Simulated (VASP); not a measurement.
# Pb: single point with LDA

The system is Pb.

```
Pb
1.0
    -2.02964    2.02964    2.02964
     2.02964   -2.02964    2.02964
     2.02964    2.02964   -2.02964
Pb
1
Cartesian
  0.0000 0.0000 0.0000
```

This isn't the form of Pb at room conditions, which is fcc.

| Quantity | Value |
| --- | --- |
| Program | VASP 6.6.1 |
| Task | single point |
| Functional | LDA |
| Potentials or basis | VASP PAW LDA potentials, release 64 (Pb_d) |
| Cutoff | 500 eV |
| k mesh | 12 × 12 × 12 |
| Occupations | fermi-dirac, width 0.041 eV |
| Spin | no spin polarisation |

The pressure is -5.1 GPa and the band gap on the k mesh is zero (bands 7 and 8 overlap by 8.53 eV).

Levels at points of the mesh, in eV from the Fermi level:
| k point | band 4 | band 5 | band 6 | band 7 | band 8 | band 9 | band 10 | band 11 |
| --- | --- | --- | --- | --- | --- | --- | --- | --- |
| (0.00, 0.00, 0.00) | -16.74 | -16.74 | -11.07 | 6.81 | 6.81 | 6.81 | 10.63 | 11.08 |
| (0.50, 0.00, 0.00) | -16.74 | -16.62 | -7.79 | -3.52 | 3.18 | 4.88 | 7.19 | 8.65 |
| (0.50, 0.50, 0.50) | -16.65 | -16.65 | -5.52 | -0.22 | -0.22 | -0.22 | 4.64 | 4.64 |

Wall time 19 s on 1 thread of Intel Xeon 8481C (shared host), peak memory 0.16 GiB.

Caveat: the cell stands under tension; spin-orbit coupling is left out, which moves the levels of the heavy elements.
